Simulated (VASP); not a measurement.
KOs3, 4 atoms in the cell. It takes space group Fm-3m (No. 225, cubic). The conventional cell has a = 6.374 Å, b = 6.374 Å, c = 6.374 Å, α = 90.00°, β = 90.00°, γ = 90.00°. Within 3.6 Å of K (site symmetry m-3m) lie 14 Os at 2.76 to 3.19 Å. Within 3.6 Å of Os (site symmetry m-3m) lie 8 Os at 2.76 Å and 6 K at 3.19 Å. Within 3.6 Å of Os (site symmetry -43m) lie 4 K at 2.76 Å and 10 Os at 2.76 to 3.19 Å. 

| Quantity | Value |
| --- | --- |
| Program | VASP 6.6.1 |
| Task | relaxation of cell and atoms |
| Functional | PBE |
| Potentials or basis | VASP PAW PBE potentials, release 64 (K_sv, Os) |
| Cutoff | 600 eV |
| k mesh | 12 × 12 × 12 |
| Occupations | gaussian, width 0.1 eV |
| Spin | no spin polarisation |
| Dipole correction | no |
| Further INCAR settings | ALGO = Fast; EDIFF = 1e-07; IBRION = 2; EDIFFG = -0.01; NSW = 100; ISIF = 3 |

Potentials or basis: VASP PAW PBE potentials, release 64 (K_sv, Os).

Run with:

```console
$ cat potpaw_PBE.64/K_sv/POTCAR potpaw_PBE.64/Os/POTCAR > POTCAR
$ mpirun -np 1 vasp_std > vasp.out
```

Hardware: 1 thread of Intel(R) Xeon(R) 6975P-C (Granite Rapids), with other jobs on the host.

Problem. How long does it take, and how much memory?

Solution. It took 4 min on 1 thread of Intel(R) Xeon(R) 6975P-C (Granite Rapids) (shared host), peak memory 0.29 GiB. Counts: scf iterations 62, k points 72, ion steps 3.
